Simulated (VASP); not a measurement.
# Ru16N in VASP: relaxation of the atoms with PBE

Aim: the relaxation of the atoms of Ru16N with PBE.

Program: VASP 6.6.1. These are calculated values, not measurements. Logs are shortened: lines on timing, memory, paths and dates and some standing lists are left out, and cuts for length are marked.

### 1 The cell of the first run

The cell holds a slab with vacuum, 17 atoms: a = 5.440 Å, b = 5.440 Å, c = 21.866 Å, α = 90.00°, β = 90.00°, γ = 120.00°.

### 2 Relaxation of the atoms, PBE

Input file INCAR:

```
ALGO     = Normal         # electronic algorithm
DIPOL    = 0.5 0.5 0.341
EDIFF    = 1E-7           # SCF threshold, eV
EDIFFG   = -0.025         # ionic threshold
ENCUT    = 520            # plane-wave cutoff, eV
GGA      = PE             # functional
GGA_COMPAT= False        
IBRION   = 2              # ionic algorithm
IDIPOL   = 3            
ISIF     = 2              # what is computed and relaxed
ISMEAR   = 0              # smearing method
KPAR     = 4            
LASPH    = True           # aspherical terms in the spheres
LCHARG   = False          # write CHGCAR
LDIPOL   = True         
LREAL    = False          # projectors in reciprocal space
LWAVE    = False          # write WAVECAR
NELM     = 120            # most SCF steps
NELMDL   = -8           
NELMIN   = 4            
NSW      = 36             # ionic steps
PREC     = Accurate       # precision mode
SIGMA    = 0.1            # smearing width, eV
```

Input file KPOINTS:

```
k-points
0
Gamma
  6 6 1
```

Input file POSCAR:

```
Ru16N
1.0
    5.4400501761      0.0000000000      0.0000000000
   -2.7200250880      4.7112216504      0.0000000000
    0.0000000000      0.0000000000     21.8659169401
Ru N
16 1
Selective dynamics
Direct
    0.3333333333      0.1666666667      0.1829331014  F F F
    0.3333333333      0.6666666667      0.1829331014  F F F
    0.8333333333      0.1666666667      0.1829331014  F F F
    0.8333333333      0.6666666667      0.1829331014  F F F
    0.1666666667      0.3333333333      0.2811857727  F F F
    0.1666666667      0.8333333333      0.2811857727  F F F
    0.6666666667      0.3333333333      0.2811857727  F F F
    0.6666666667      0.8333333333      0.2811857727  F F F
    0.3333333333      0.1666666667      0.3790822100  F F F
    0.3333333333      0.6666666667      0.3790822100  F F F
    0.8333333333      0.1666666667      0.3790822100  F F F
    0.8333333333      0.6666666667      0.3790822100  F F F
    0.1666666667      0.3333333333      0.4740673336  F F F
    0.1666666667      0.8333333333      0.4740673336  F F F
    0.6666666667      0.3333333333      0.4740673336  F F F
    0.6666666667      0.8333333333      0.4740673336  F F F
    0.3333333333      0.6666666667      0.5198006089  F F T
```

Potentials or basis: VASP PAW PBE potentials, release 64 (Ru_pv, N).

On the command line:

```
> cat potpaw_PBE.64/Ru_pv/POTCAR potpaw_PBE.64/N/POTCAR > POTCAR
> mpirun -np 4 vasp_std > vasp.out
```

OUTCAR:

```text
EDIFF = 1E-7
   EDIFFG = -0.025
   ENCUT = 520
   GGA = PE
   IBRION = 2
   ISIF = 2
   ISMEAR = 0
   LASPH = True
   LREAL = False
   NELM = 120
   NELMDL = -8
   NELMIN = 4
   NSW = 36
   PREC = Accurate

 ion  position               nearest neighbor table
   1  0.333  0.167  0.183-   5 2.66   7 2.66   6 2.66   3 2.72   3 2.72   2 2.72   2 2.72   4 2.72
                             4 2.72
   2  0.333  0.667  0.183-   6 2.66   8 2.66   5 2.66   4 2.72   4 2.72   1 2.72   1 2.72   3 2.72
                             3 2.72
   3  0.833  0.167  0.183-   7 2.66   5 2.66   8 2.66   1 2.72   1 2.72   4 2.72   4 2.72   2 2.72
                             2 2.72
   4  0.833  0.667  0.183-   8 2.66   6 2.66   7 2.66   2 2.72   2 2.72   3 2.72   3 2.72   1 2.72
                             1 2.72
   5  0.167  0.333  0.281-   9 2.65  11 2.65  10 2.65   1 2.66   3 2.66   2 2.66   7 2.72   7 2.72
                             6 2.72   6 2.72   8 2.72   8 2.72
   6  0.167  0.833  0.281-  10 2.65  12 2.65   9 2.65   2 2.66   4 2.66   1 2.66   8 2.72   8 2.72
                             5 2.72   5 2.72   7 2.72   7 2.72
   7  0.667  0.333  0.281-  11 2.65   9 2.65  12 2.65   3 2.66   1 2.66   4 2.66   5 2.72   5 2.72
                             8 2.72   8 2.72   6 2.72   6 2.72
   8  0.667  0.833  0.281-  12 2.65  10 2.65  11 2.65   4 2.66   2 2.66   3 2.66   6 2.72   6 2.72
                             7 2.72   7 2.72   5 2.72   5 2.72
   9  0.333  0.167  0.379-  13 2.60  15 2.60  14 2.60   5 2.65   7 2.65   6 2.65  11 2.72  11 2.72
                            10 2.72  10 2.72  12 2.72  12 2.72
  10  0.333  0.667  0.379-  14 2.60  16 2.60  13 2.60   6 2.65   8 2.65   5 2.65  12 2.72  12 2.72
                             9 2.72   9 2.72  11 2.72  11 2.72
  11  0.833  0.167  0.379-  15 2.60  13 2.60  16 2.60   7 2.65   5 2.65   8 2.65   9 2.72   9 2.72
                            12 2.72  12 2.72  10 2.72  10 2.72
  12  0.833  0.667  0.379-  16 2.60  14 2.60  15 2.60   8 2.65   6 2.65   7 2.65  10 2.72  10 2.72
                            11 2.72  11 2.72   9 2.72   9 2.72
  13  0.167  0.333  0.474-  17 1.86   9 2.60  11 2.60  10 2.60  15 2.72  15 2.72  14 2.72  14 2.72
                            16 2.72  16 2.72
  14  0.167  0.833  0.474-  17 1.86  10 2.60  12 2.60   9 2.60  16 2.72  16 2.72  13 2.72  13 2.72
                            15 2.72  15 2.72
  15  0.667  0.333  0.474-  11 2.60   9 2.60  12 2.60  13 2.72  13 2.72  16 2.72  16 2.72  14 2.72
                            14 2.72
  16  0.667  0.833  0.474-  17 1.86  12 2.60  10 2.60  11 2.60  14 2.72  14 2.72  15 2.72  15 2.72
                            13 2.72  13 2.72
  17  0.333  0.667  0.520-  14 1.86  16 1.86  13 1.86

  LATTYP: Found a hexagonal cell.
 ALAT       =     5.4400501761
 C/A-ratio  =     4.0194329523

  Lattice vectors:

 A1 = (   5.4400501761,   0.0000000000,   0.0000000000)
 A2 = (  -2.7200250880,   4.7112216504,   0.0000000000)
 A3 = (   0.0000000000,   0.0000000000,  21.8659169401)

Analysis of symmetry for initial positions (statically):
=====================================================================
[... 192 lines left out ...]

 Free energy of the ion-electron system (eV)
  ---------------------------------------------------
  ext. energy  EPLUGINS =         0.00000000
  ---------------------------------------------------
  free energy    TOTEN  =      -148.14254766 eV

  energy without entropy =     -148.02394692  energy(sigma->0) =     -148.08324729

------------------------ aborting loop because EDIFF is reached ----------------------------------------

 vacuum level on the upper side and lower side of the slab       (xc-potential included)        -0.005        -0.122

  FORCE on cell =-STRESS in cart. coord.  units (eV):
  Direction    XX          YY          ZZ          XY          YZ          ZX
  --------------------------------------------------------------------------------------
  -------------------------------------------------------------------------------------
  Total       -4.4436602     -4.4436602     -0.0401593     -0.0000000      0.0000000      0.0000000
  in kB      -12.7041989    -12.7041989     -0.1148135     -0.0000000      0.0000000      0.0000000
  external PRESSURE =      -8.5077371 kB  Pullay stress =       0.0000000 kB
[... 32 lines left out ...]
  FREE ENERGIE OF THE ION-ELECTRON SYSTEM (eV)
  ---------------------------------------------------
  free  energy   TOTEN  =      -148.1425476562 eV

  energy  without entropy=     -148.0239469236  energy(sigma->0) =     -148.08324729

 dipolmoment           0.000000      0.000000     -0.045100 electrons x Angstroem

--------------------------------------- Ionic step        2  -------------------------------------------

 number of electron     229.0000078 magnetization

------------------------ aborting loop because EDIFF is reached ----------------------------------------
[... 46 lines left out ...]
--------------------------------------- Ionic step        3  -------------------------------------------

 number of electron     229.0000079 magnetization

 dipolmoment           0.000000      0.000000      0.037637 electrons x Angstroem

 Free energy of the ion-electron system (eV)
  ---------------------------------------------------
  ext. energy  EPLUGINS =         0.00000000
  ---------------------------------------------------
  free energy    TOTEN  =      -148.24089023 eV

  energy without entropy =     -148.11853416  energy(sigma->0) =     -148.17971219

 E-fermi :   2.0506     XC(G=0):  -6.4999

 val. band max:        2.0468616104   @ k =   0.3333   0.1667   0.0000
 cond. band min:       2.0561521824   @ k =   0.5000   0.0000   0.0000
 fundamental gap:      0.0092905720
 Fermi energy:         2.0505885661

 k-point     1 :       0.0000    0.0000    0.0000
  band No.  band energies     occupation
      1     -41.7721      2.00000
      2     -41.6191      2.00000
      3     -41.6191      2.00000
      4     -41.6099      2.00000
      5     -41.5759      2.00000
      6     -41.5316      2.00000
[... 892 lines left out ...]
    125       2.7845      0.00000
    126       2.8167      0.00000
 [bands above 126 left out]

------------------------ aborting loop because EDIFF is reached ----------------------------------------

 vacuum level on the upper side and lower side of the slab       (xc-potential included)         0.124        -0.135

  FORCE on cell =-STRESS in cart. coord.  units (eV):
  Direction    XX          YY          ZZ          XY          YZ          ZX
  --------------------------------------------------------------------------------------
  -------------------------------------------------------------------------------------
  Total       -7.1496972     -7.1496972     -2.3247089     -0.0000000      0.0000000      0.0000000
  in kB      -20.4406214    -20.4406214     -6.6462248     -0.0000000      0.0000000      0.0000000
  external PRESSURE =     -15.8424892 kB  Pullay stress =       0.0000000 kB
[... 32 lines left out ...]
  FREE ENERGIE OF THE ION-ELECTRON SYSTEM (eV)
  ---------------------------------------------------
  free  energy   TOTEN  =      -148.2408902282 eV

  energy  without entropy=     -148.1185341588  energy(sigma->0) =     -148.17971219

 reached required accuracy - stopping structural energy minimisation

 vacuum level on the upper side and lower side of the slab         7.320         7.055
```

Wall time 13 min (4 MPI ranks of Intel Xeon 6975P-C (Granite Rapids), shared host); peak memory 0.83 GiB.

Results:

```yaml
Free_energy: -148.2409 eV
Energy_gained_by_relaxing: 5.8 meV/atom
Ionic_steps: 3
Band_gap_on_the_k_mesh: zero (an odd number of electrons rules out a gap without spin polarisation)
```

The path:
```
step  energy change (eV)  largest force on free atoms (eV/Å)  pressure (GPa)
   1              0.0000                              1.9008           -0.85
   2             -0.0967                              0.2387           -1.49
   3             -0.0983                              0.0012           -1.58
```

Final structure:
```
Ru N
1.0
     5.44005    0.00000    0.00000
    -2.72003    4.71122    0.00000
     0.00000    0.00000   21.86592
Ru N
16 1
Cartesian
  1.3600 0.7852 4.0000
  0.0000 3.1408 4.0000
  4.0800 0.7852 4.0000
  2.7200 3.1408 4.0000
  0.0000 1.5704 6.1484
  -1.3600 3.9260 6.1484
  2.7200 1.5704 6.1484
  1.3600 3.9260 6.1484
  1.3600 0.7852 8.2890
  0.0000 3.1408 8.2890
  4.0800 0.7852 8.2890
  2.7200 3.1408 8.2890
  0.0000 1.5704 10.3659
  -1.3600 3.9260 10.3659
  2.7200 1.5704 10.3659
  1.3600 3.9260 10.3659
  0.0000 3.1408 11.4717
```
